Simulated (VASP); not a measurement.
Here is a VASP 6.6.1 calculation.

POSCAR

```
YN
1.0
    0.0000000000      2.6863963115      2.6863963115
    2.6863963115      0.0000000000      2.6863963115
    2.6863963115      2.6863963115      0.0000000000
Y N
1 1
Direct
    0.0000000000      0.0000000000      0.0000000000
    0.2500000000      0.2500000000      0.2500000000
```

The input INCAR.step1:

```
ALGO = Normal
EDIFF = 1E-5
ENCUT = 660
GGA = PE
GGA_COMPAT = F
ISMEAR = 0
LASPH = T
LCHARG = F
LREAL = F
LWAVE = T
NBANDS = 15
NELM = 120
PREC = Accurate
SIGMA = 0.01
```

File INCAR.step2:

```
ALGO = Normal
EDIFF = 1E-6
ENCUT = 660
GGA_COMPAT = F
ISIF = 2
ISMEAR = 0
ISTART = 1
LASPH = T
LCHARG = T
LELF = T
LMIXTAU = T
LREAL = F
LVHAR = T
LWAVE = F
METAGGA = R2SCAN
NBANDS = 15
NELM = 120
PREC = Accurate
SIGMA = 0.01
```

File KPOINTS:

```
k-points
0
Gamma
  8 8 8
```

Potentials or basis: VASP PAW PBE potentials, release 64 (Y_sv, N).

Run with:

```console
$ cat potpaw_PBE.64/Y_sv/POTCAR potpaw_PBE.64/N/POTCAR > POTCAR
$ cp INCAR.step1 INCAR
$ mpirun -np 1 vasp_std > vasp.out
$ cp INCAR.step2 INCAR
$ mpirun -np 1 vasp_std > vasp.out
```

Q: Estimate the pressure.

A: -6.2 GPa.

Q: Predict the band gap on the k mesh.

A: 2.36 eV, indirect (least direct gap 2.55 eV).

Caveat: the cell differs from its parent crystal (strain +2.0%); the PAW data sets were made with another functional, which shifts forces and pressure a little. A k mesh can miss the band edges.

The r2SCAN single point behind this (2 atoms in its input) took 43 s on one MPI rank of Intel Xeon 6975P-C (Granite Rapids). The host was shared with other jobs, which can slow a run.
